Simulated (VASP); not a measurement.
Mg2Si: elastic constants with PBEsol

Crystal: Mg2Si.

```
Mg Si
1.0
     0.00000    3.12829    3.12829
     3.12829    0.00000    3.12829
     3.12829    3.12829    0.00000
Mg Si
2 1
Direct
  0.25000 0.25000 0.25000
  0.75000 0.75000 0.75000
  0.00000 0.00000 0.00000
```

```
Program                   : VASP 6.6.1
Task                      : elastic constants
Functional                : PBEsol
Potentials or basis       : VASP PAW PBE potentials, release 64 (Mg, Si)
Cutoff                    : 600 eV
k mesh                    : 12 × 12 × 12
Occupations               : fermi-dirac, width 0.1 eV
Spin                      : no spin polarisation
Dipole correction         : no
Ions in elastic constants : relaxed
Further INCAR settings    : ALGO = Normal; EDIFF = 1e-08; NBANDS = 11; IBRION = 6; POTIM = 0.015; NSW = 1; ISIF = 3
```

The elastic constants C11, C12, C44 are 128, 32, 47 GPa. The voigt bulk modulus is 64 GPa and the highest phonon frequency at Γ is 299 cm⁻¹.

Phonon frequencies in cm⁻¹ (negative: imaginary):
| q point | frequencies |
| --- | --- |
| (0.000, 0.000, 0.000) | 0 0 0 270 270 270 299 299 299 |

Elastic tensor in Voigt notation (GPa, in the Cartesian axes of the cell as first typed):
```
128  32  32   0   0   0
 32 128  32   0   0   0
 32  32 128   0   0   0
  0   0   0  47   0   0
  0   0   0   0  47   0
  0   0   0   0   0  47
```

Clamped-ion elastic tensor (GPa):
```
128  32  32   0   0   0
 32 128  32   0   0   0
 32  32 128   0   0   0
  0   0   0  53   0   0
  0   0   0   0  53   0
  0   0   0   0   0  53
```

Wall time 46 min on 1 thread of Oxide Virtual Turin-like Processor (shared host), peak memory 0.7 GiB.

On the elastic constants: the cell is under a pressure of 1.9 GPa, the mean of the first three numbers on the first "in kB" line of OUTCAR. With IBRION = 6, VASP's tables follow a convention in which the nine constants of the upper-left block (C11, C12, …, C33) lack the cell's pressure, while stability, moduli and sound speeds follow from the slopes of stress against strain, which include it. So 1.9 GPa was added to those nine, and the others, such as C44, are unchanged. That makes C11 128 GPa in place of 126, and the Voigt bulk modulus 64 GPa in place of 62.

Caveat: the cell is under stress, which shifts elastic constants; the PAW data sets were made with another functional, which shifts forces and pressure a little.
